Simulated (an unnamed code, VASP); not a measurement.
**YMg2GaC6N6 in VASP and in the unnamed code**

INCAR

```
SYSTEM = YMg2GaC6N6
ALGO = Normal
EDIFF = 1E-6
EDIFFG = -0.04
ENCUT = 600
GGA = PE
IBRION = 2
ISIF = 3
ISMEAR = 0
LASPH = .TRUE.
LCHARG = .FALSE.
LREAL = Auto
LWAVE = .FALSE.
NELM = 100
NSW = 90
PREC = Accurate
SIGMA = 0.1
```

KPOINTS

```
k-points
0
G
  4 4 4
  0 0 0
```

The input POSCAR:

```
YMg2GaC6N6
1.0
    0.0000000000      5.2760000000      5.2760000000
    5.2760000000      0.0000000000      5.2760000000
    5.2760000000      5.2760000000      0.0000000000
Y Mg Ga C N
1 2 1 6 6
Direct
    0.5000000000      0.5000000000      0.5000000000
    0.2500000000      0.2500000000      0.2500000000
    0.7500000000      0.7500000000      0.7500000000
    0.0000000000      0.0000000000      0.0000000000
    0.8203184200      0.1796815800      0.1796815800
    0.1796815800      0.8203184200      0.1796815800
    0.1796815800      0.1796815800      0.8203184200
    0.1796815800      0.8203184200      0.8203184200
    0.8203184200      0.1796815800      0.8203184200
    0.8203184200      0.8203184200      0.1796815800
    0.7094389700      0.2905610300      0.2905610300
    0.2905610300      0.7094389700      0.2905610300
    0.2905610300      0.2905610300      0.7094389700
    0.2905610300      0.7094389700      0.7094389700
    0.7094389700      0.2905610300      0.7094389700
    0.7094389700      0.7094389700      0.2905610300
```

Input for the unnamed code:

```yaml
crystal:
  lattice:
    - [0.0, 5.276, 5.276]
    - [5.276, 0.0, 5.276]
    - [5.276, 5.276, 0.0]
  atoms:
    - { symbol: "Y", position: [0.5, 0.5, 0.5] }
    - { symbol: Mg, position: [0.25, 0.25, 0.25] }
    - { symbol: Mg, position: [0.75, 0.75, 0.75] }
    - { symbol: Ga, position: [0.0, 0.0, 0.0] }
    - { symbol: C, position: [0.82031842, 0.17968158, 0.17968158] }
    - { symbol: C, position: [0.17968158, 0.82031842, 0.17968158] }
    - { symbol: C, position: [0.17968158, 0.17968158, 0.82031842] }
    - { symbol: C, position: [0.17968158, 0.82031842, 0.82031842] }
    - { symbol: C, position: [0.82031842, 0.17968158, 0.82031842] }
    - { symbol: C, position: [0.82031842, 0.82031842, 0.17968158] }
    - { symbol: "N", position: [0.70943897, 0.29056103, 0.29056103] }
    - { symbol: "N", position: [0.29056103, 0.70943897, 0.29056103] }
    - { symbol: "N", position: [0.29056103, 0.29056103, 0.70943897] }
    - { symbol: "N", position: [0.29056103, 0.70943897, 0.70943897] }
    - { symbol: "N", position: [0.70943897, 0.29056103, 0.70943897] }
    - { symbol: "N", position: [0.70943897, 0.70943897, 0.29056103] }
basis:
  ecutwfc: 420
kpoints:
  mp_grid: { grid: [4, 4, 4] }
hamiltonian:
  xc: pbe
scf:
  occupations: { method: gaussian, width: 0.1 }
  lower_state_search: "off"
output:
  forces: true
  stress: true
  eigenvalues: true
relax:
  adjacent_minimum: "off"
  f_tol: 0.04
  max_steps: 70
  cell: { stress_tol: 0.4 }
```

Alike in both runs: task relaxation of cell and atoms; functional PBE; k mesh 4 × 4 × 4; occupations gaussian, width 0.1 eV; no spin polarisation.

```csv
,VASP,unnamed code
version,VASP 6.6.1,unnamed code
potentials or method,"VASP PAW PBE potentials, release 64 (Y_sv, Mg, Ga_d, C, N)","scalar-relativistic, plane waves, PAW"
plane-wave cutoff (eV),600,420
valence electrons in the cell,82,98
```

|  | VASP | unnamed code | unnamed code less VASP |
| --- | --- | --- | --- |
| gap on the k mesh at the Fermi level, each at its own relaxed structure (eV) | 0.56 | 0.57 | +0.015 |
| relaxed volume (Å³/atom) | 23.11 | 23.07 | -0.042 |
| relaxed length of the cell vector where the two differ most in proportion (Å) | 8.057 | 8.052 | -0.0048 |

VASP's potentials hold 82 valence electrons a cell and the unnamed code's 98, so a difference there can come from the potentials and not from the codes.

Noted on VASP's run: the standard files for N, O and F lose accuracy on very short bonds; the volume moved by over 15 %.

Time and hardware:

|  | VASP | unnamed code |
| --- | --- | --- |
| wall time | not given | 37 s |
| run on | 1 core | 1 thread |
| processor | Intel Xeon 6975P-C (Granite Rapids) | AMD EPYC 9R45 (Zen 5) |
| launch command | `mpirun -np 1 vasp_std > vasp.out` | `dft run input.yaml --threads 1 --pin off --max-ram 2560MiB --backend cpu --events-out ev --progress --plain --runs-dir out` |

Each time is that of a single run on a host shared with other jobs, which can slow it. The unnamed code's time covers its whole relaxation, of 9 steps. The unnamed code was a development build. These times show the scale of the cost.
